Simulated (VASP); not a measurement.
Crystal: VN2.

```xyz
6
Lattice="-2.1507 2.1507 2.4914 2.1507 -2.1507 2.4914 2.1507 2.1507 -2.4914" Properties=species:S:1:pos:R:3 pbc="T T T"
V     0.0000    0.0000    1.2457
V     0.0000    0.0000    3.7370
N     2.6459    0.4951    0.0000
N     1.6556    0.4951    2.4914
N    -0.4951    1.6556    2.4914
N     0.4951    1.6556    0.0000
```

Base run:

```yaml
Program: VASP 6.6.1
Functional: PBEsol
Potentials_or_basis: VASP PAW PBE potentials, release 64 (V_sv, N)
Cutoff: 600 eV
k_mesh: 6 × 6 × 6
Occupations: gaussian, width 0.4 eV
Spin: no spin polarisation
```

Its results: band gap on the k mesh zero (bands 23 and 24 overlap by 0.27 eV); pressure -10.6 GPa; largest force 0.380 eV/Å.

Task: The run is repeated on the same cell with these changes: occupations from gaussian, width 0.4 eV to gaussian, width 0.2 eV. What comes out?

Result: Band gap on the k mesh zero (bands 23 and 24 overlap by 0.28 eV); pressure -11.0 GPa; largest force 0.396 eV/Å.

Caveats: the cell stands under tension; the PAW data sets were made with another functional, which shifts forces and pressure a little; the run has no spin polarisation; so wide a smearing shifts energies and pressures (at least some runs).

Of two timed runs behind this (PBEsol single point; inputs of 6 atoms), the shorter took 33 s of wall time and the longer 40 s, on one MPI rank of Intel Xeon 8481C. Launch command: `mpirun -np 1 vasp_std > vasp.out`. The hosts were shared with other jobs, which can slow a run.
